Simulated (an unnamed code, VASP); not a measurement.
**One calculation of Y, two programs**

File INCAR:

```
PREC = Accurate
ENCUT = 520
EDIFF = 1E-6
ISMEAR = 0
SIGMA = 0.15
LREAL = False
LASPH = True
NELM = 100
ALGO = Fast
ISIF = 2
LWAVE = False
LCHARG = False
GGA = PS
NBANDS = 18
```

KPOINTS

```
Automatic mesh
0
Gamma
  18 18 8
```

The input POSCAR:

```
Y
1.0
    3.7427867180      0.0000000000      0.0000000000
   -1.8713933590      3.2413483788      0.0000000000
    0.0000000000      0.0000000000      6.0347700000
Y
2
Direct
    0.3333333333      0.6666666667      0.2500000000
    0.6666666667      0.3333333333      0.7500000000
```

Input for the unnamed code:

```yaml
crystal:
  lattice:
    - [3.742786718, 0.0, 0.0]
    - [-1.871393359, 3.2413483788, 0.0]
    - [0.0, 0.0, 6.03477]
  atoms:
    - { symbol: "Y", position: [0.3333333333, 0.6666666667, 0.25] }
    - { symbol: "Y", position: [0.6666666667, 0.3333333333, 0.75] }
basis:
  ecutwfc: 420
kpoints:
  mp_grid: { grid: [18, 18, 8] }
hamiltonian:
  xc: pbesol
scf:
  occupations: { method: gaussian, width: 0.15 }
output:
  forces: true
  stress: true
  eigenvalues: true
```

Change from the starting cell: strain +0.025 along x and y, +0.050 along z, atoms carried along.

Alike in both runs: task single point; functional PBEsol; k mesh 18 × 18 × 8; occupations gaussian, width 0.15 eV; no spin polarisation.

```csv
,VASP,unnamed code
version,VASP 6.6.1,unnamed code
potentials or method,"VASP PAW PBE potentials, release 64 (Y_sv)","scalar-relativistic, plane waves, PAW"
plane-wave cutoff (eV),520,420
valence electrons in the cell,22,22
```

The unnamed code gave:

| Item | Value |
| --- | --- |
| gap on the k mesh at the Fermi level (eV) | none |
| pressure (GPa) | -5.2 |
| traceless stress, the component that is largest in VASP (GPa) | -1.11 |

Q: Estimate VASP's values.

A: gap on the k mesh at the Fermi level (eV): none; pressure (GPa): -5.3; traceless stress, the component that is largest in VASP (GPa): -1.10.

VASP's potentials were made for PBE, not for PBEsol. A gap of «none» marks a metal or a gap that the smearing closes. With one functional, cell and mesh, what is left measures potentials, basis and numerics.

Time and hardware:

|  | unnamed code | VASP |
| --- | --- | --- |
| wall time | 7 s | not given |
| run on | 1 thread | 1 core |
| processor | Arm Neoverse V2 | virtual AMD Turin |
| launch command | `dft run input.yaml --threads 1 --pin off --max-ram 2560MiB --backend cpu --events-out ev --progress --plain --runs-dir out` | `mpirun -np 1 vasp_std > vasp.out` |

Each time is that of a single run on a host shared with other jobs, which can slow it. A time includes anything else that the run computed. The unnamed code was a development build. These times show the scale of the cost.
